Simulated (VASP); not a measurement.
# Ga3S2 (P-6m2) in VASP: single point with PBE

Aim: the single point of Ga3S2 with PBE.

All numbers are computed with VASP 6.6.1; they aren't measurements. Logs are shortened: lines on timing, memory, paths and dates and some standing lists are left out, and cuts for length are marked.

**1. The cell of the first run**

The structure is hexagonal, space group P-6m2 (No. 187). Conventional cell: a = 3.569 Å, b = 3.569 Å, c = 10.487 Å, α = 90.00°, β = 90.00°, γ = 120.00°. Within 3.1 Å of Ga (site symmetry 3m) lie 3 S at 2.36 Å and 1 Ga at 2.47 Å. Ga (site symmetry -6m2) has 6 S at 3.53 Å and 12 Ga at 3.57 to 4.51 Å within 4.6 Å. Within 3.1 Å of S (site symmetry 3m) lie 3 Ga at 2.36 Å.

**2. Single point, PBE**

Contents of INCAR:

```
SYSTEM = Ga3S2
ALGO = Normal
EDIFF = 1E-6
ENCUT = 500
GGA = PE
GGA_COMPAT = .False.
ISIF = 2
ISMEAR = 0
LASPH = .True.
LCHARG = .False.
LREAL = .False.
LWAVE = .False.
NBANDS = 34
NELM = 120
PREC = Accurate
SIGMA = 0.2
```

Contents of KPOINTS:

```
k-points
0
Gamma
  5 5 2
  0 0 0
```

Contents of POSCAR:

```
Ga3S2
1.0
    3.5686114544      0.0000000000      0.0000000000
   -1.7843057272      3.0905081757      0.0000000000
    0.0000000000      0.0000000000     10.4869819438
Ga S
3 2
Direct
    0.0000000000      0.0000000000      0.8823446428
    0.0000000000      0.0000000000      0.1176553572
    0.6666666667      0.3333333333      0.5000000000
    0.3333333333      0.6666666667      0.7735635997
    0.3333333333      0.6666666667      0.2264364003
```

Potentials or basis: VASP PAW PBE potentials, release 64 (Ga_d, S).

Started as:

```console
> cat potpaw_PBE.64/Ga_d/POTCAR potpaw_PBE.64/S/POTCAR > POTCAR
> mpirun -np 1 vasp_std > vasp.out
```

OUTCAR:

```text
SYSTEM = Ga3S2
   EDIFF = 1E-6
   ENCUT = 500
   GGA = PE
   ISIF = 2
   ISMEAR = 0
   LASPH = .True.
   LREAL = .False.
   NELM = 120
   PREC = Accurate

 ion  position               nearest neighbor table
   1  0.000  0.000  0.882-   4 2.36   4 2.36   4 2.36   2 2.47
   2  0.000  0.000  0.118-   5 2.36   5 2.36   5 2.36   1 2.47
   3  0.667  0.333  0.500-
   4  0.333  0.667  0.774-   1 2.36   1 2.36   1 2.36
   5  0.333  0.667  0.226-   2 2.36   2 2.36   2 2.36

  LATTYP: Found a hexagonal cell.
 ALAT       =     3.5686114544
 C/A-ratio  =     2.9386729482

  Lattice vectors:

 A1 = (   3.5686114544,   0.0000000000,   0.0000000000)
 A2 = (  -1.7843057272,   3.0905081757,   0.0000000000)
 A3 = (   0.0000000000,   0.0000000000,  10.4869819438)

Analysis of symmetry for initial positions (statically):
=====================================================================
 Subroutine PRICEL returns:
 Original cell was already a primitive cell.

 Routine SETGRP: Setting up the symmetry group for a
 hexagonal supercell.

 Subroutine GETGRP returns: Found 12 space group operations
 (whereof 12 operations were pure point group operations)
 out of a pool of 24 trial point group operations.

The static configuration has the point symmetry D_3h.

Analysis of symmetry for dynamics (positions and initial velocities):
=====================================================================
 Subroutine PRICEL returns:
 Original cell was already a primitive cell.

 Routine SETGRP: Setting up the symmetry group for a
 hexagonal supercell.

 Subroutine GETGRP returns: Found 12 space group operations
 (whereof 12 operations were pure point group operations)
 out of a pool of 24 trial point group operations.

The dynamic configuration has the point symmetry D_3h.

 Subroutine INISYM returns: Found 12 space group operations
 (whereof 12 operations are pure point group operations),
 and found     1 'primitive' translations

----------------------------------------------------------------------------------------

                                     Primitive cell

  volume of cell :     115.6591

  direct lattice vectors                    reciprocal lattice vectors
     3.568611454  0.000000000  0.000000000     0.280221036  0.161785691  0.000000000
    -1.784305727  3.090508176  0.000000000     0.000000000  0.323571382  0.000000000
     0.000000000  0.000000000 10.486981944     0.000000000  0.000000000  0.095356319

  length of vectors
     3.568611454  3.568611454 10.486981944     0.323571382  0.323571382  0.095356319

  position of ions in fractional coordinates (direct lattice)
     0.000000000  0.000000000  0.882344643
     0.000000000  0.000000000  0.117655357
     0.666666667  0.333333333  0.500000000
     0.333333333  0.666666667  0.773563600
     0.333333333  0.666666667  0.226436400

  ion indices of the primitive-cell ions
   primitive index   ion index
                 1           1
                 2           2
                 3           3
                 4           4
                 5           5

----------------------------------------------------------------------------------------

 KPOINTS: k-points

Automatic generation of k-mesh.
 Grid dimensions read from file:
 generate k-points for:    5    5    2

 Generating k-lattice:

  Cartesian coordinates                     Fractional coordinates (reciprocal lattice)
     0.056044207  0.032357138  0.000000000     0.200000000  0.000000000  0.000000000
     0.000000000  0.064714276  0.000000000     0.000000000  0.200000000  0.000000000
     0.000000000  0.000000000  0.047678160     0.000000000  0.000000000  0.500000000

  Length of vectors
     0.064714276  0.064714276  0.047678160

  Shift w.r.t. Gamma in fractional coordinates (k-lattice)
     0.000000000  0.000000000  0.000000000

 Subroutine IBZKPT returns following result:
 ===========================================

 Found     10 irreducible k-points:

 Following reciprocal coordinates:
            Coordinates               Weight
  0.000000  0.000000  0.000000      1.000000
  0.200000 -0.000000  0.000000      6.000000
  0.400000 -0.000000  0.000000      6.000000
  0.200000  0.200000  0.000000      6.000000
  0.400000  0.200000  0.000000      6.000000
  0.000000  0.000000  0.500000      1.000000
  0.200000 -0.000000  0.500000      6.000000
  0.400000 -0.000000  0.500000      6.000000
  0.200000  0.200000  0.500000      6.000000
  0.400000  0.200000  0.500000      6.000000
   k-points           NKPTS =     10   k-points in BZ     NKDIM =     10   number of bands    NBANDS=     34
   number of dos      NEDOS =    301   number of ions     NIONS =      5
   total plane-waves  NPLWV =  62720
   dimension x,y,z NGX =    28 NGY =   28 NGZ =   80
   dimension x,y,z NGXF=    56 NGYF=   56 NGZF=  160
   ions per type =               3   2
   NGX,Y,Z   is equivalent  to a cutoff of  13.04, 13.04, 12.68 a.u.
   NGXF,Y,Z  is equivalent  to a cutoff of  26.09, 26.09, 25.36 a.u.
 SYSTEM =  Ga3S2
   PREC   = accura    normal or accurate (medium, high low for compatibility)
   ISTART =      0    job   : 0-new  1-cont  2-samecut
   ICHARG =      2    charge: 1-file 2-atom 10-const
   ISPIN  =      1    spin polarized calculation?
   LNONCOLLINEAR =      F non collinear calculations
   LSORBIT =      F    spin-orbit coupling
   LASPH  =      T    aspherical Exc in radial PAW
   ENCUT  =  500.0 eV  36.75 Ry    6.06 a.u.   6.51  6.51 19.12*2*pi/ulx,y,z
   NELM   =    120;   NELMIN=  2; NELMDL= -5     # of ELM steps
   EDIFF  = 0.1E-05   stopping-criterion for ELM
   LREAL  =      F    real-space projection
   EDIFFG = 0.1E-04   stopping-criterion for IOM
   NSW    =      0    number of steps for IOM
   IBRION =     -1    ionic relax: 0-MD 1-quasi-New 2-CG
   NFREE  =      0    steps in history (QN), initial steepest desc. (CG)
   ISIF   =      2    stress and relaxation
   ISYM   =      2    0-nonsym 1-usesym 2-fastsym
   POTIM  = 0.5000    time-step for ionic-motion
   TEBEG  =    0.0;   TEEND  =   0.0 temperature during run
   PSTRESS=    0.0 pullay stress
   NELECT =      51.0000    total number of electrons
   NUPDOWN=      -1.0000    fix difference up-down
   EMIN   =  10.00;   EMAX   =-10.00  energy-range for DOS
   EFERMI =   0.00;   METHOD = LEGACY
   ISMEAR =     0;   SIGMA  =   0.20  broadening in eV -4-tet -1-fermi 0-gaus
   EFERMI_NEDOS =   21; number of points for ismear=-14 and -15
   IALGO  =     38    algorithm
   IMIX   =      4    mixing-type and parameters
     AMIX     =   0.40;   BMIX     =  1.00
     AMIX_MAG =   1.60;   BMIX_MAG =  1.00
  volume/ion in A,a.u.               =      23.13       156.10
  Fermi-wavevector in a.u.,A,eV,Ry     =   1.246058  2.354709 21.125236  1.552661
  Thomas-Fermi vector in A             =   2.380253
   LORBIT       =      0    0 simple, 1 ext, 2 COOP (PROOUT), +10 PAW based schemes
   GGA     = PE    functional components
   LHFCALC =     F    Hartree Fock is set to
   AEXX    =    0.0000 exact exchange contribution
   IVDW    =     0    specifies the selected vdW correction
   LEPSILON=     F    determine dielectric tensor
   LRPA    =     F    only Hartree local field effects (RPA)
 non-spin polarized calculation
 Gauss-broadening in eV      SIGMA  =   0.20
  energy-cutoff  :      500.00
  volume of cell :      115.66
 maximum number of plane-waves:      2978
 NGX is ok and might be reduce to    28

 number of electron      50.9999978 magnetization

 Free energy of the ion-electron system (eV)
  ---------------------------------------------------
  ext. energy  EPLUGINS =         0.00000000
  ---------------------------------------------------
  free energy    TOTEN  =       -18.67013516 eV

  energy without entropy =      -18.65422363  energy(sigma->0) =      -18.66217939

 E-fermi :   4.6212     XC(G=0):  -9.4119

 val. band max:        4.4132506720   @ k =   0.0000   0.0000   0.0000
 cond. band min:       4.8401285772   @ k =   0.4000  -0.0000   0.5000
 fundamental gap:      0.4268779052
 Fermi energy:         4.6211584461

 k-point     1 :       0.0000    0.0000    0.0000
  band No.  band energies     occupation
      1     -11.6521      2.00000
      2     -11.5342      2.00000
      3     -11.5342      2.00000
      4     -11.4818      2.00000
      5     -11.4818      2.00000
      6     -11.4557      2.00000
[... 26 lines left out ...]
     33       9.6322      0.00000
     34      11.2063      0.00000

 k-point     2 :       0.2000   -0.0000    0.0000
  band No.  band energies     occupation
      1     -11.7027      2.00000
      2     -11.6209      2.00000
      3     -11.5928      2.00000
      4     -11.5243      2.00000
      5     -11.4671      2.00000
      6     -11.4591      2.00000
[... 26 lines left out ...]
     33      10.2184      0.00000
     34      10.2950      0.00000

 k-point     3 :       0.4000   -0.0000    0.0000
  band No.  band energies     occupation
      1     -11.7967      2.00000
      2     -11.7242      2.00000
      3     -11.5898      2.00000
      4     -11.5196      2.00000
      5     -11.4839      2.00000
      6     -11.4224      2.00000
[... 26 lines left out ...]
     33       9.5535      0.00000
     34      10.8898      0.00000
[... 186 lines left out ...]
 k-point     9 :       0.2000    0.2000    0.5000
  band No.  band energies     occupation
      1     -11.7725      2.00000
      2     -11.7035      2.00000
      3     -11.5919      2.00000
      4     -11.5278      2.00000
      5     -11.4711      2.00000
      6     -11.4371      2.00000
[... 26 lines left out ...]
     33       9.0822      0.00000
     34       9.7946      0.00000

 k-point    10 :       0.4000    0.2000    0.5000
  band No.  band energies     occupation
      1     -11.8050      2.00000
      2     -11.7382      2.00000
      3     -11.5860      2.00000
      4     -11.5352      2.00000
      5     -11.4710      2.00000
      6     -11.4250      2.00000
[... 26 lines left out ...]
     33       9.1907      0.00000
     34      10.2038      0.00000

------------------------ aborting loop because EDIFF is reached ----------------------------------------

  FORCE on cell =-STRESS in cart. coord.  units (eV):
  Direction    XX          YY          ZZ          XY          YZ          ZX
  --------------------------------------------------------------------------------------
  -------------------------------------------------------------------------------------
  Total        0.0193410      0.0193410      0.4092155      0.0000000      0.0000000      0.0000000
  in kB        0.2679226      0.2679226      5.6686932      0.0000000      0.0000000      0.0000000
  external PRESSURE =       2.0681795 kB  Pullay stress =       0.0000000 kB

 VOLUME and BASIS-vectors are now :
 -----------------------------------------------------------------------------
  energy-cutoff  :      500.00
  volume of cell :      115.66
      direct lattice vectors                 reciprocal lattice vectors
     3.568611454  0.000000000  0.000000000     0.280221036  0.161785691  0.000000000
    -1.784305727  3.090508176  0.000000000     0.000000000  0.323571382  0.000000000
     0.000000000  0.000000000 10.486981944     0.000000000  0.000000000  0.095356319

 POSITION                                       TOTAL-FORCE (eV/Angst)
 -----------------------------------------------------------------------------------
      0.00000      0.00000      9.25313        -0.000000      0.000000      0.011103
      0.00000      0.00000      1.23385        -0.000000      0.000000     -0.011103
      1.78431      1.03017      5.24349         0.000000     -0.000000      0.000000
     -0.00000      2.06034      8.11235         0.000000      0.000000      0.001683
     -0.00000      2.06034      2.37463         0.000000      0.000000     -0.001683
 -----------------------------------------------------------------------------------
    total drift:                               -0.000001      0.000001      0.000000

  FREE ENERGIE OF THE ION-ELECTRON SYSTEM (eV)
  ---------------------------------------------------
  free  energy   TOTEN  =       -18.6701351561 eV

  energy  without entropy=      -18.6542236270  energy(sigma->0) =      -18.66217939
```

Wall time 40 s (1 thread of Intel Xeon (Emerald Rapids), shared host); peak memory 0.23 GiB.

What came out:

- Free energy: -18.6701 eV
- Pressure: 0.2 GPa
- Largest force: 0.011 eV/Å
- Band gap on the k mesh: zero (an odd number of electrons rules out a gap without spin polarisation)

Forces in eV/Å, atoms in the order of the input:
```
Ga   0.000  0.000  0.011
Ga   0.000  0.000 -0.011
Ga   0.000  0.000  0.000
S    0.000  0.000  0.002
S    0.000  0.000 -0.002
```

Levels at points of the mesh, in eV from the Fermi level:
| k point | band 23 | band 24 | band 25 | band 26 | band 27 | band 28 |
| --- | --- | --- | --- | --- | --- | --- |
| (0.00, 0.00, 0.00) | -2.75 | -2.75 | -1.91 | -0.21 | 1.69 | 2.49 |
| (0.00, 0.00, 0.50) | -2.83 | -2.75 | -2.75 | 0.82 | 1.40 | 2.36 |

Caveat: the k points lie up to 0.41 Å⁻¹ apart, too coarse for converged energies and pressures of a metal.

The gap in the log of VASP goes by the Fermi energy; the results here count the filled bands.